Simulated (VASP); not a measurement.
# AlN (P6_3mc) in VASP: notebook, part 2 of 2

VASP 6.6.1.

## Step 3: Single point, PBE

INCAR

```
SYSTEM = AlN
ALGO     = Normal         ! electronic algorithm
EDIFF    = 1E-6           ! SCF threshold, eV
ENCUT    = 600            ! plane-wave cutoff, eV
GGA      = PE             ! functional
GGA_COMPAT= .False.      
ISIF     = 2              ! what is computed and relaxed
ISMEAR   = -1             ! smearing method
LASPH    = .True.         ! aspherical terms in the spheres
LCHARG   = .False.        ! write CHGCAR
LREAL    = .False.        ! projectors in reciprocal space
LWAVE    = .False.        ! write WAVECAR
NBANDS   = 16             ! bands
NELM     = 120            ! most SCF steps
PREC     = Accurate       ! precision mode
SIGMA    = 0.05           ! smearing width, eV
```

KPOINTS

```
k-points
0
Gamma
  7 7 4
  0 0 0
```

POSCAR

```
AlN
1.0
    3.1778727488      0.0000000000      0.0000000000
   -1.5889363744      2.7521184468      0.0000000000
    0.0000000000      0.0000000000      4.7797125320
Al N
2 2
Direct
    0.3333333333      0.6666666667      0.0000000000
    0.6666666667      0.3333333333      0.5000000000
    0.3333333333      0.6666666667      0.3800000000
    0.6666666667      0.3333333333      0.8800000000
```

Potentials or basis: VASP PAW PBE potentials, release 64 (Al, N).

On the command line:

```bash
cat potpaw_PBE.64/Al/POTCAR potpaw_PBE.64/N/POTCAR > POTCAR
mpirun -np 1 vasp_std > vasp.out
```

OUTCAR:

```text
SYSTEM = AlN
   EDIFF = 1E-6
   ENCUT = 600
   GGA = PE
   ISIF = 2
   ISMEAR = -1
   LASPH = .True.
   LREAL = .False.
   NELM = 120
   PREC = Accurate

 ion  position               nearest neighbor table
   1  0.333  0.667  0.000-   3 1.82   4 1.92   4 1.92   4 1.92   2 3.01   2 3.01   2 3.01   2 3.01
                             2 3.01   2 3.01
   2  0.667  0.333  0.500-   4 1.82   3 1.92   3 1.92   3 1.92   1 3.01   1 3.01   1 3.01   1 3.01
                             1 3.01   1 3.01
   3  0.333  0.667  0.380-   1 1.82   2 1.92   2 1.92   2 1.92
   4  0.667  0.333  0.880-   2 1.82   1 1.92   1 1.92   1 1.92

[... 657 lines left out ...]
  -------------------------------------------------------------------------------------
  Total       -1.3786211     -1.3786210      5.9478294      0.0000000      0.0000000      0.0000000
  in kB      -52.8384545    -52.8384513    227.9626423      0.0000000      0.0000000      0.0000000
  external PRESSURE =      40.7619122 kB  Pullay stress =       0.0000000 kB

 VOLUME and BASIS-vectors are now :
 -----------------------------------------------------------------------------
  energy-cutoff  :      600.00
  volume of cell :       41.80
      direct lattice vectors                 reciprocal lattice vectors
     3.177872749  0.000000000  0.000000000     0.314675910  0.181678227  0.000000000
    -1.588936374  2.752118447  0.000000000     0.000000000  0.363356454  0.000000000
     0.000000000  0.000000000  4.779712532     0.000000000  0.000000000  0.209217603

 POSITION                                       TOTAL-FORCE (eV/Angst)
 -----------------------------------------------------------------------------------
     -0.00000      1.83475      0.00000         0.000000     -0.000000     -1.119324
      1.58894      0.91737      2.38986        -0.000000     -0.000000     -1.119324
     -0.00000      1.83475      1.81629         0.000000      0.000000      1.119324
      1.58894      0.91737      4.20615        -0.000000     -0.000000      1.119324
 -----------------------------------------------------------------------------------
    total drift:                               -0.000000      0.000000      0.001102

  FREE ENERGIE OF THE ION-ELECTRON SYSTEM (eV)
  ---------------------------------------------------
  free  energy   TOTEN  =       -29.6155965340 eV

  energy  without entropy=      -29.6155965340  energy(sigma->0) =      -29.61559653
```

OSZICAR:

```text
N       E                     dE             d eps       ncg     rms          rms(c)
DAV:   1     0.482756034266E+02    0.48276E+02   -0.80006E+03   768   0.101E+03
DAV:   2    -0.303997828585E+02   -0.78675E+02   -0.71401E+02  1144   0.202E+02
DAV:   3    -0.344090993705E+02   -0.40093E+01   -0.39963E+01   944   0.487E+01
DAV:   4    -0.344345805102E+02   -0.25481E-01   -0.25480E-01   960   0.419E+00
DAV:   5    -0.344349066980E+02   -0.32619E-03   -0.32619E-03   936   0.472E-01    0.122E+01
DAV:   6    -0.296070204251E+02    0.48279E+01   -0.10611E+01   976   0.250E+01    0.415E+00
DAV:   7    -0.296295918457E+02   -0.22571E-01   -0.73753E-01   776   0.610E+00    0.294E+00
DAV:   8    -0.296204303722E+02    0.91615E-02   -0.67755E-02   912   0.250E+00    0.593E-01
DAV:   9    -0.296150609103E+02    0.53695E-02   -0.12805E-02   992   0.880E-01    0.252E-01
DAV:  10    -0.296157025449E+02   -0.64163E-03   -0.26534E-03   840   0.336E-01    0.140E-01
DAV:  11    -0.296155909700E+02    0.11157E-03   -0.32197E-04   912   0.149E-01    0.235E-02
DAV:  12    -0.296155966455E+02   -0.56756E-05   -0.17909E-05   848   0.332E-02    0.103E-02
DAV:  13    -0.296155965340E+02    0.11157E-06   -0.49459E-06   864   0.195E-02
   1 F= -.29615597E+02 E0= -.29615597E+02  d E =-.131680E-10
```

Run time: 26 s. Hardware: 1 thread of Intel Xeon (Emerald Rapids), shared host; peak memory 0.17 GiB.

What came out:

| Property | Result |
| --- | --- |
| Free energy | -29.6156 eV |
| Pressure | 4.1 GPa |
| Largest force | 1.119 eV/Å |
| Band gap on the k mesh | 4.05 eV |

Forces in eV/Å, atoms in the order of the input:
```
Al   0.000  0.000 -1.119
Al   0.000  0.000 -1.119
N    0.000  0.000  1.119
N    0.000  0.000  1.119
```

Levels at points of the mesh, in eV from the valence-band top:
```tsv
k point	band 6	band 7	band 8	band 9	band 10	band 11
(0.00, 0.00, 0.00)	-0.40	-0.40	0.00	4.05	5.93	10.45
(0.00, 0.00, 0.50)	-0.84	-0.84	-0.84	6.06	6.06	10.46
```

Caveat: the stress differs along the axes, from -5 to 23 GPa; forces of over 1 eV/Å act on the atoms, so gaps and moduli don't describe the material at rest.

## Step 4: Single point, PBE

INCAR

```
SYSTEM = AlN
PREC = Accurate
ENCUT = 600
EDIFF = 1E-6
ISMEAR = -1
SIGMA = 0.05
LREAL = .False.
LASPH = .True.
NELM = 120
ALGO = Normal
ISIF = 2
LWAVE = .False.
LCHARG = .False.
GGA = PE
NBANDS = 16
GGA_COMPAT = .False.
```

KPOINTS

```
regular mesh
0
Gamma
  7 7 4
  0 0 0
```

POSCAR

```
AlN
1.0
    3.1340344218      0.0000000000      0.0000000000
   -1.5670172109      2.7141533431      0.0000000000
    0.0000000000      0.0000000000      4.9143632978
Al N
2 2
Direct
    0.3333333333      0.6666666667      0.0000000000
    0.6666666667      0.3333333333      0.5000000000
    0.3333333333      0.6666666667      0.3800000000
    0.6666666667      0.3333333333      0.8800000000
```

On the command line:

```bash
cat potpaw_PBE.64/Al/POTCAR potpaw_PBE.64/N/POTCAR > POTCAR
mpirun -np 1 vasp_std > vasp.out
```

Run time: 16 s. Hardware: 1 thread of Intel Xeon 8481C, shared host; peak memory 0.17 GiB.

The run converged. Its results:

```yaml
Free_energy: -29.7534 eV
Pressure: 3.4 GPa
Largest_force: 0.404 eV/Å
Band_gap_on_the_k_mesh: 4.17 eV
```

Forces on the atoms (eV/Å):
```
Al   0.000  0.000 -0.404
Al   0.000  0.000 -0.404
N    0.000  0.000  0.404
N    0.000  0.000  0.404
```

Stress tensor (GPa, compression positive):
```
-0.01  0.00  0.00
 0.00 -0.01  0.00
 0.00  0.00 10.07
```

Levels at points of the mesh, in eV from the valence-band top:
| k point | band 5 | band 6 | band 7 | band 8 | band 9 | band 10 | band 11 | band 12 |
| --- | --- | --- | --- | --- | --- | --- | --- | --- |
| (0.00, 0.00, 0.00) | -0.97 | -0.26 | -0.26 | 0.00 | 4.17 | 6.41 | 10.65 | 10.92 |
| (0.00, 0.00, 0.50) | -0.63 | -0.63 | -0.63 | -0.63 | 6.33 | 6.33 | 10.37 | 10.37 |

Caveat: the stress differs along the axes, from -0 to 10 GPa.

## Step 5: The runs side by side

| cell | gap on the mesh (eV) | pressure (GPa) | largest force (eV/Å) |
| --- | --- | --- | --- |
| a = 3.113, b = 3.113, c = 4.981 Å, angles 90.0, 90.0, 120.0°, 4 atoms | 4.22 | 3.3 | 0.13 |
| a = 3.178, b = 3.178, c = 4.780 Å, angles 90.0, 90.0, 120.0°, 4 atoms | 4.05 | 4.1 | 1.12 |
| a = 3.134, b = 3.134, c = 4.914 Å, angles 90.0, 90.0, 120.0°, 4 atoms | 4.17 | 3.4 | 0.40 |

Alike in all rows: task single point; level PBE; potentials or basis VASP PAW PBE potentials, release 64 (Al, N); no spin polarisation; k mesh 7 × 7 × 4; cutoff (eV) 600; smearing fermi-dirac 0.05 eV.

Caveats: the cell stands under pressure (at least some runs); the stress differs along the axes, from -5 to 23 GPa (at least some runs); forces of over 1 eV/Å act on the atoms, so gaps and moduli don't describe the material at rest (at least some runs); the stress differs along the axes, from -0 to 10 GPa (at least some runs).

Absolute energies hang on the potentials; compare differences alone.
